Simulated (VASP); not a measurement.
The system is Ti4Se.

```
CELL_PARAMETERS angstrom
-2.99336 2.99336 2.99336
2.99336 -2.99336 2.99336
2.99336 2.99336 -2.99336
ATOMIC_POSITIONS crystal
Ti 0.34960 0.34960 0.34960
Ti 0.65040 0.00000 0.00000
Ti 0.00000 0.00000 0.65040
Ti 0.00000 0.65040 0.00000
Se 0.00000 0.00000 0.00000
```

The cell was generated, and may not be a known phase.

* Program: VASP 6.6.1
* Task: relaxation of cell and atoms
* Functional: PBE
* Potentials or basis: VASP PAW PBE potentials, release 64 (Ti_sv, Se)
* Cutoff: 600 eV
* k mesh: 4 × 4 × 4
* Occupations: gaussian, width 0.1 eV
* Spin: collinear spin
* Starting moments: [1.0, 1.0, -1.0, -1.0, 0.0] μB

At the start: pressure 62.7 GPa; volume 21.46 Å³/atom.

Where does the relaxation end?

Over 20 steps the energy falls by 3960.1 meV/atom and the volume is 19.44 Å³/atom (-9.4 %); space group I-43m (No. 217, to 0.1 Å) before, Im-3m (No. 229, to 0.1 Å); moment 0.00 μB per cell.

The path:
```
step  energy change (eV)  largest force (eV/Å)  pressure (GPa)  volume (Å³)
   1              0.0000               19.6350           62.70       107.28
   2             -4.7274                0.3058           -6.32       297.60
   3             -6.0391                0.2375           -8.52       273.91
   4             -7.4492                0.0587          -10.12       248.69
   5            -14.4123                0.3157          -11.35       168.21
   6            -15.4054                2.4335           -4.20       135.47
   7            -15.4960                1.5568           -7.60       143.83
   8            -15.5079                1.8115           -6.67       141.05
   9            -16.8973                2.2986           -6.08       123.71
  10            -18.3639                1.5158           28.63        80.30
  11            -18.6278                3.0397            2.16        99.85
  12            -18.9237                2.7574            9.52        91.72
  13            -19.4935                1.0923            9.22        90.16
  14            -19.5622                0.2354            9.96        89.38
  15            -19.7663                0.2060            3.15        94.47
  16            -19.7944                0.1885           -0.31        97.71
  17            -19.7947                0.1900           -0.05        97.42
  18            -19.7946                0.1909            0.12        97.26
  19            -19.7973                0.1352            0.12        97.24
  20            -19.8003                0.0178            0.15        97.20
```

Final structure:
```xyz
5
Lattice="-2.9043 2.8926 2.8926 2.9043 -2.8926 2.8926 2.9043 2.8926 -2.8926" Properties=species:S:1:pos:R:3 pbc="T T T"
Ti    1.4490    1.4476    1.4476
Ti    4.3533    1.4451    1.4451
Ti    1.4553    1.4451   -1.4451
Ti    1.4553   -1.4451    1.4451
Se    0.0000    0.0000    0.0000
```

Caveat: the k points lie up to 0.38 Å⁻¹ apart in the final cell, too coarse for converged energies and pressures of a metal.

The PBE cell relaxation behind this (5 atoms in its input) took 2.8 h of wall time on one MPI rank of Intel Xeon 8259CL. Command: `mpirun -np 1 vasp_std > vasp.out`. The host was shared, so the time is rough.
